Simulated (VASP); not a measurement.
BAs, 2 atoms in the cell. The cell holds a slab with vacuum, 2 atoms: a = 3.366 Å, b = 3.366 Å, c = 24.600 Å, α = 90.00°, β = 90.00°, γ = 120.00°. 

- Program: VASP 6.6.1
- Task: single point
- Functional: HSE06
- Potentials or basis: VASP PAW PBE potentials, release 64 (B, As)
- Cutoff: 420 eV
- k mesh: 6 × 6 × 1
- Occupations: gaussian, width 0.01 eV
- Spin: no spin polarisation
- Dipole correction: yes
- Grid for exact exchange (PRECFOCK): Normal
- Further INCAR settings: ALGO = Normal; EDIFF = 1e-06; NBANDS = 11
- Share of exact exchange: 0.25
- Screening parameter: 0.2079 1/Å

Potentials or basis: VASP PAW PBE potentials, release 64 (B, As).

Launch:

```sh
$ cat potpaw_PBE.64/B/POTCAR potpaw_PBE.64/As/POTCAR > POTCAR
$ cp INCAR.step1 INCAR
$ mpirun -np 1 vasp_std > vasp.out
$ cp INCAR.step2 INCAR
$ mpirun -np 1 vasp_std > vasp.out
```

Hardware: 1 thread of Intel Xeon 8481C (shared host).

How long does it take, and how much memory?

Wall time 9 min on 1 thread of Intel Xeon 8481C, with other jobs on the host, peak memory 0.41 GiB. Counts: k points 7.
